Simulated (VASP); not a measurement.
# Ba2C (fluorite type) (Fm-3m) in VASP: further runs

Ba2C (fluorite type) is run at these levels: PBE; tasks: electric field gradients.

Everything below comes from runs of VASP 6.6.1. Logs are shortened: lines on timing, memory, paths and dates and some standing lists are left out, and cuts for length are marked.

### Step 1. The cell of the first run

Symmetry: Fm-3m, No. 225, cubic system. The conventional cell has a = 7.039 Å, b = 7.039 Å, c = 7.039 Å, α = 90.00°, β = 90.00°, γ = 90.00°. C (site symmetry m-3m) has 8 Ba at 3.05 Å within 4.0 Å. Ba (site symmetry -43m) has 4 C at 3.05 Å and 6 Ba at 3.52 Å within 4.0 Å.

### Step 2. Electric field gradients, PBE

INCAR reads:

```
ALGO = Normal
EDIFF = 1E-8
ENCUT = 520
GGA = PE
GGA_COMPAT = False
ISIF = 2
ISMEAR = -1
LASPH = True
LCHARG = False
LEFG = True
LREAL = False
LWAVE = False
NBANDS = 19
NELM = 120
PREC = Accurate
SIGMA = 0.05
```

KPOINTS reads:

```
k-points
0
Gamma
  10 10 10
```

POSCAR reads:

```
Ba2C
1.0
    0.0000000000      3.5195247499      3.5195247499
    3.5195247499      0.0000000000      3.5195247499
    3.5195247499      3.5195247499      0.0000000000
C Ba
1 2
Direct
    0.0000000000      0.0000000000      0.0000000000
    0.2500000000      0.2500000000      0.2500000000
    0.7500000000      0.7500000000      0.7500000000
```

Potentials or basis: VASP PAW PBE potentials, release 64 (C, Ba_sv).

The run is started by

```sh
$ cat potpaw_PBE.64/C/POTCAR potpaw_PBE.64/Ba_sv/POTCAR > POTCAR
$ mpirun -np 1 vasp_std > vasp.out
```

OUTCAR:

```text
EDIFF = 1E-8
   ENCUT = 520
   GGA = PE
   ISIF = 2
   ISMEAR = -1
   LASPH = True
   LREAL = False
   NELM = 120
   PREC = Accurate

 ion  position               nearest neighbor table
   1  0.000  0.000  0.000-   3 3.05   3 3.05   3 3.05   2 3.05   2 3.05   2 3.05   3 3.05   2 3.05

   2  0.250  0.250  0.250-   1 3.05   1 3.05   1 3.05   1 3.05   3 3.52   3 3.52   3 3.52   3 3.52
                             3 3.52   3 3.52
   3  0.750  0.750  0.750-   1 3.05   1 3.05   1 3.05   1 3.05   2 3.52   2 3.52   2 3.52   2 3.52
                             2 3.52   2 3.52

  LATTYP: Found a face centered cubic cell.
 ALAT       =     7.0390494998

  Lattice vectors:

 A1 = (   0.0000000000,   3.5195247499,   3.5195247499)
 A2 = (   3.5195247499,   0.0000000000,   3.5195247499)
 A3 = (   3.5195247499,   3.5195247499,   0.0000000000)

Analysis of symmetry for initial positions (statically):
=====================================================================
 Subroutine PRICEL returns:
 Original cell was already a primitive cell.

 Routine SETGRP: Setting up the symmetry group for a
 face centered cubic supercell.

 Subroutine GETGRP returns: Found 48 space group operations
 (whereof 48 operations were pure point group operations)
 out of a pool of 48 trial point group operations.

The static configuration has the point symmetry O_h .

Analysis of symmetry for dynamics (positions and initial velocities):
=====================================================================
 Subroutine PRICEL returns:
 Original cell was already a primitive cell.

 Routine SETGRP: Setting up the symmetry group for a
 face centered cubic supercell.

 Subroutine GETGRP returns: Found 48 space group operations
 (whereof 48 operations were pure point group operations)
 out of a pool of 48 trial point group operations.

The dynamic configuration has the point symmetry O_h .

 Subroutine INISYM returns: Found 48 space group operations
 (whereof 48 operations are pure point group operations),
 and found     1 'primitive' translations

----------------------------------------------------------------------------------------

                                     Primitive cell

[... 134 lines left out ...]
  ext. energy  EPLUGINS =         0.00000000
  ---------------------------------------------------
  free energy    TOTEN  =       -10.80068585 eV

  energy without entropy =      -10.79437947  energy(sigma->0) =      -10.79753266

 E-fermi :   3.3015     XC(G=0):  -9.2143

 val. band max:        3.2604883826   @ k =   0.5000   0.4000   0.0000
 cond. band min:       3.3374153671   @ k =  -0.3000   0.3000   0.0000
 fundamental gap:      0.0769269846
 Fermi energy:         3.3015292383

 k-point     1 :       0.0000    0.0000    0.0000
  band No.  band energies     occupation
      1     -25.0256      2.00000
      2     -24.4105      2.00000
      3     -10.5489      2.00000
      4     -10.5489      2.00000
      5     -10.5489      2.00000
      6      -9.3610      2.00000
[... 505 lines left out ...]
      6      -9.3570      2.00000
[... 11 lines left out ...]
     18       7.2245      0.00000
     19       8.5963      0.00000

 [... further k-points ...]

------------------------ aborting loop because EDIFF is reached ----------------------------------------

  FORCE on cell =-STRESS in cart. coord.  units (eV):
  Direction    XX          YY          ZZ          XY          YZ          ZX
  --------------------------------------------------------------------------------------
  -------------------------------------------------------------------------------------
  Total        0.6511772      0.6511772      0.6511772     -0.0000000     -0.0000000     -0.0000000
  in kB       11.9654132     11.9654132     11.9654132     -0.0000000     -0.0000000     -0.0000000
  external PRESSURE =      11.9654132 kB  Pullay stress =       0.0000000 kB

 VOLUME and BASIS-vectors are now :
 -----------------------------------------------------------------------------
  energy-cutoff  :      520.00
  volume of cell :       87.19
      direct lattice vectors                 reciprocal lattice vectors
     0.000000000  3.519524750  3.519524750    -0.142064635  0.142064635  0.142064635
     3.519524750  0.000000000  3.519524750     0.142064635 -0.142064635  0.142064635
     3.519524750  3.519524750  0.000000000     0.142064635  0.142064635 -0.142064635

 POSITION                                       TOTAL-FORCE (eV/Angst)
 -----------------------------------------------------------------------------------
      0.00000      0.00000      0.00000         0.000000      0.000000     -0.000000
      1.75976      1.75976      1.75976        -0.000000     -0.000000      0.000000
      5.27929      5.27929      5.27929         0.000000      0.000000     -0.000000
 -----------------------------------------------------------------------------------
    total drift:                                0.000000     -0.000000      0.000000

  FREE ENERGIE OF THE ION-ELECTRON SYSTEM (eV)
  ---------------------------------------------------
  free  energy   TOTEN  =       -10.8006858476 eV

  energy  without entropy=      -10.7943794673  energy(sigma->0) =      -10.79753266

 Electric field gradients (V/A^2)
---------------------------------------------------------------------
 ion       V_xx      V_yy      V_zz      V_xy      V_xz      V_yz
---------------------------------------------------------------------
   1      -0.000    -0.000     0.000    -0.000    -0.000    -0.000
   2      -0.000    -0.000    -0.000     0.000     0.000     0.000
   3      -0.000    -0.000    -0.000     0.000     0.000     0.000
---------------------------------------------------------------------

 Electric field gradients after diagonalization (V/A^2)
 (convention: |V_zz| > |V_xx| > |V_yy|)
----------------------------------------------------------------------
 ion       V_xx      V_yy      V_zz     asymmetry (V_yy - V_xx)/ V_zz
----------------------------------------------------------------------
   1       0.000     0.000    -0.000       0.000
   2      -0.000    -0.000     0.000       0.000
   3      -0.000    -0.000     0.000       0.000
----------------------------------------------------------------------

           NMR quadrupolar parameters

 Cq : quadrupolar parameter    Cq=e*Q*V_zz/h
 eta: asymmetry parameters     (V_yy - V_xx)/ V_zz
 Q  : nuclear electric quadrupole moment in mb (millibarn)
----------------------------------------------------------------------
 ion       Cq(MHz)       eta       Q (mb)
----------------------------------------------------------------------
   1      -0.000       0.000       1.000
   2       0.000       0.000       1.000
   3       0.000       0.000       1.000
----------------------------------------------------------------------
```

OSZICAR:

```text
N       E                     dE             d eps       ncg     rms          rms(c)
DAV:   1     0.142581864114E+03    0.14258E+03   -0.10940E+04  1786   0.111E+03
DAV:   2    -0.521981960721E+01   -0.14780E+03   -0.14383E+03  2452   0.209E+02
DAV:   3    -0.140960702327E+02   -0.88763E+01   -0.88074E+01  2366   0.518E+01
DAV:   4    -0.143365296587E+02   -0.24046E+00   -0.24031E+00  2720   0.675E+00
DAV:   5    -0.143380541842E+02   -0.15245E-02   -0.15244E-02  2404   0.579E-01    0.987E+00
DAV:   6    -0.118241852416E+02    0.25139E+01   -0.47026E+01  2113   0.171E+01    0.870E+00
DAV:   7    -0.108648981784E+02    0.95929E+00   -0.68281E+00  2083   0.655E+00    0.261E+00
DAV:   8    -0.108080565430E+02    0.56842E-01   -0.36426E-01  2007   0.277E+00    0.113E+00
DAV:   9    -0.108003571213E+02    0.76994E-02   -0.53025E-02  2284   0.107E+00    0.262E-01
DAV:  10    -0.108011423605E+02   -0.78524E-03   -0.13594E-02  2310   0.303E-01    0.143E-01
DAV:  11    -0.108006867529E+02    0.45561E-03   -0.26324E-03  2374   0.138E-01    0.265E-02
DAV:  12    -0.108006863094E+02    0.44355E-06   -0.13454E-04  2266   0.389E-02    0.922E-03
DAV:  13    -0.108006879123E+02   -0.16030E-05   -0.58531E-06  2156   0.139E-02    0.783E-03
DAV:  14    -0.108006857976E+02    0.21148E-05   -0.10115E-05  2441   0.646E-03    0.134E-03
DAV:  15    -0.108006858900E+02   -0.92447E-07   -0.23780E-07  2099   0.251E-03    0.873E-04
DAV:  16    -0.108006858540E+02    0.36070E-07   -0.15579E-07  2029   0.945E-04    0.906E-05
DAV:  17    -0.108006858476E+02    0.63835E-08   -0.40661E-09  1285   0.324E-04
   1 F= -.10800686E+02 E0= -.10797533E+02  d E =-.630638E-02
```

stdout:

```text
POSCAR found type information on POSCAR C Ba
 POSCAR found :  2 types and       3 ions
 scaLAPACK will be used
 LDA part: xc-table for (Slater+PW92), standard interpolation
 POSCAR, INCAR and KPOINTS ok, starting setup
 FFT: planning ... GRIDC
 FFT: planning ... GRID_SOFT
 FFT: planning ... GRID
 WAVECAR not read
 entering main loop
ion   1

ion   2

ion   3
```

It took 2.1 min on 1 thread of Intel Xeon 8259CL, shared host; peak memory 0.28 GiB.

Results:

```
Free energy                             : -10.8007 eV
Pressure                                : 1.2 GPa
Band gap on the k mesh                  : zero (bands 12 and 13 overlap by 0.01 eV)
Largest electric field gradient by atom : under 0.05 V/Å² on every atom
```

Levels at points of the mesh, in eV from the Fermi level:
| k point | band 10 | band 11 | band 12 | band 13 | band 14 | band 15 |
| --- | --- | --- | --- | --- | --- | --- |
| (0.00, 0.00, 0.00) | -1.92 | -1.92 | -1.92 | 0.07 | 0.23 | 0.23 |
| (0.50, 0.00, 0.00) | -0.76 | -0.75 | -0.75 | 1.24 | 2.23 | 2.23 |
| (0.50, 0.50, 0.00) | -1.65 | -0.24 | 0.05 | 0.05 | 1.14 | 1.68 |

Caveat: spin-orbit coupling is left out, which moves the levels of the heavy elements.

### Step 3. Electric field gradients, PBE

INCAR reads:

```
SYSTEM = Ba2C
PREC = Accurate
ENCUT = 520
EDIFF = 1E-8
ISMEAR = -1
SIGMA = 0.05
LREAL = .False.
LASPH = .True.
NELM = 120
ALGO = Normal
ISIF = 2
LWAVE = .False.
LCHARG = .False.
GGA = PE
LEFG = .True.
NBANDS = 19
GGA_COMPAT = .False.
```

KPOINTS reads:

```
Automatic mesh
0
Gamma
  10 10 10
  0 0 0
```

POSCAR is that of step 2.

Potentials or basis: VASP PAW PBE potentials, release 64 (C, Ba_sv).

The run is started by

```sh
$ cat potpaw_PBE.64/C/POTCAR potpaw_PBE.64/Ba_sv/POTCAR > POTCAR
$ mpirun -np 1 vasp_std > vasp.out
```

OUTCAR:

```text
SYSTEM = Ba2C
   PREC = Accurate
   ENCUT = 520
   EDIFF = 1E-8
   ISMEAR = -1
   LREAL = .False.
   LASPH = .True.
   NELM = 120
   ISIF = 2
   GGA = PE

 ion  position               nearest neighbor table
   1  0.000  0.000  0.000-   3 3.05   3 3.05   3 3.05   2 3.05   2 3.05   2 3.05   3 3.05   2 3.05

   2  0.250  0.250  0.250-   1 3.05   1 3.05   1 3.05   1 3.05   3 3.52   3 3.52   3 3.52   3 3.52
                             3 3.52   3 3.52
   3  0.750  0.750  0.750-   1 3.05   1 3.05   1 3.05   1 3.05   2 3.52   2 3.52   2 3.52   2 3.52
                             2 3.52   2 3.52

  LATTYP: Found a face centered cubic cell.
 ALAT       =     7.0390494998

  Lattice vectors:

 A1 = (   0.0000000000,   3.5195247499,   3.5195247499)
 A2 = (   3.5195247499,   0.0000000000,   3.5195247499)
 A3 = (   3.5195247499,   3.5195247499,   0.0000000000)

Analysis of symmetry for initial positions (statically):
=====================================================================
 Subroutine PRICEL returns:
 Original cell was already a primitive cell.

 Routine SETGRP: Setting up the symmetry group for a
 face centered cubic supercell.

 Subroutine GETGRP returns: Found 48 space group operations
 (whereof 48 operations were pure point group operations)
 out of a pool of 48 trial point group operations.

The static configuration has the point symmetry O_h .

Analysis of symmetry for dynamics (positions and initial velocities):
=====================================================================
 Subroutine PRICEL returns:
 Original cell was already a primitive cell.

 Routine SETGRP: Setting up the symmetry group for a
 face centered cubic supercell.
[... 687 lines left out ...]
     18       7.2245      0.00000
     19       8.5963      0.00000

 [... further k-points ...]

------------------------ aborting loop because EDIFF is reached ----------------------------------------

  FORCE on cell =-STRESS in cart. coord.  units (eV):
  Direction    XX          YY          ZZ          XY          YZ          ZX
  --------------------------------------------------------------------------------------
  -------------------------------------------------------------------------------------
  Total        0.6511772      0.6511772      0.6511772     -0.0000000     -0.0000000     -0.0000000
  in kB       11.9654132     11.9654132     11.9654132     -0.0000000     -0.0000000     -0.0000000
  external PRESSURE =      11.9654132 kB  Pullay stress =       0.0000000 kB

 VOLUME and BASIS-vectors are now :
 -----------------------------------------------------------------------------
  energy-cutoff  :      520.00
  volume of cell :       87.19
      direct lattice vectors                 reciprocal lattice vectors
     0.000000000  3.519524750  3.519524750    -0.142064635  0.142064635  0.142064635
     3.519524750  0.000000000  3.519524750     0.142064635 -0.142064635  0.142064635
     3.519524750  3.519524750  0.000000000     0.142064635  0.142064635 -0.142064635

 POSITION                                       TOTAL-FORCE (eV/Angst)
 -----------------------------------------------------------------------------------
      0.00000      0.00000      0.00000         0.000000      0.000000     -0.000000
      1.75976      1.75976      1.75976        -0.000000     -0.000000      0.000000
      5.27929      5.27929      5.27929         0.000000      0.000000     -0.000000
 -----------------------------------------------------------------------------------
    total drift:                                0.000000     -0.000000      0.000000

  FREE ENERGIE OF THE ION-ELECTRON SYSTEM (eV)
  ---------------------------------------------------
  free  energy   TOTEN  =       -10.8006858476 eV

  energy  without entropy=      -10.7943794673  energy(sigma->0) =      -10.79753266

 Electric field gradients (V/A^2)
---------------------------------------------------------------------
 ion       V_xx      V_yy      V_zz      V_xy      V_xz      V_yz
---------------------------------------------------------------------
   1      -0.000    -0.000     0.000    -0.000    -0.000    -0.000
   2      -0.000    -0.000    -0.000     0.000     0.000     0.000
   3      -0.000    -0.000    -0.000     0.000     0.000     0.000
---------------------------------------------------------------------

 Electric field gradients after diagonalization (V/A^2)
 (convention: |V_zz| > |V_xx| > |V_yy|)
----------------------------------------------------------------------
 ion       V_xx      V_yy      V_zz     asymmetry (V_yy - V_xx)/ V_zz
----------------------------------------------------------------------
   1       0.000     0.000    -0.000       0.000
   2      -0.000    -0.000     0.000       0.000
   3      -0.000    -0.000     0.000       0.000
----------------------------------------------------------------------

           NMR quadrupolar parameters

 Cq : quadrupolar parameter    Cq=e*Q*V_zz/h
 eta: asymmetry parameters     (V_yy - V_xx)/ V_zz
 Q  : nuclear electric quadrupole moment in mb (millibarn)
----------------------------------------------------------------------
 ion       Cq(MHz)       eta       Q (mb)
----------------------------------------------------------------------
   1      -0.000       0.000       1.000
   2       0.000       0.000       1.000
   3       0.000       0.000       1.000
----------------------------------------------------------------------
```

stdout:

```text
POSCAR found type information on POSCAR C Ba
 POSCAR found :  2 types and       3 ions
 scaLAPACK will be used
 LDA part: xc-table for (Slater+PW92), standard interpolation
 POSCAR, INCAR and KPOINTS ok, starting setup
 FFT: planning ... GRIDC
 FFT: planning ... GRID_SOFT
 FFT: planning ... GRID
 WAVECAR not read
 entering main loop
ion   1

ion   2

ion   3
```

Wall time 2.1 min (1 thread of Intel Xeon 8259CL, shared host); peak memory 0.27 GiB.

Results:

| Property | Result |
| --- | --- |
| Free energy | -10.8007 eV |
| Pressure | 1.2 GPa |
| Band gap on the k mesh | zero (bands 12 and 13 overlap by 0.01 eV) |
| Largest electric field gradient by atom | under 0.05 V/Å² on every atom |

Caveat: spin-orbit coupling is left out, which moves the levels of the heavy elements.

The gap in the log of VASP goes by the Fermi energy; the results here count the filled bands.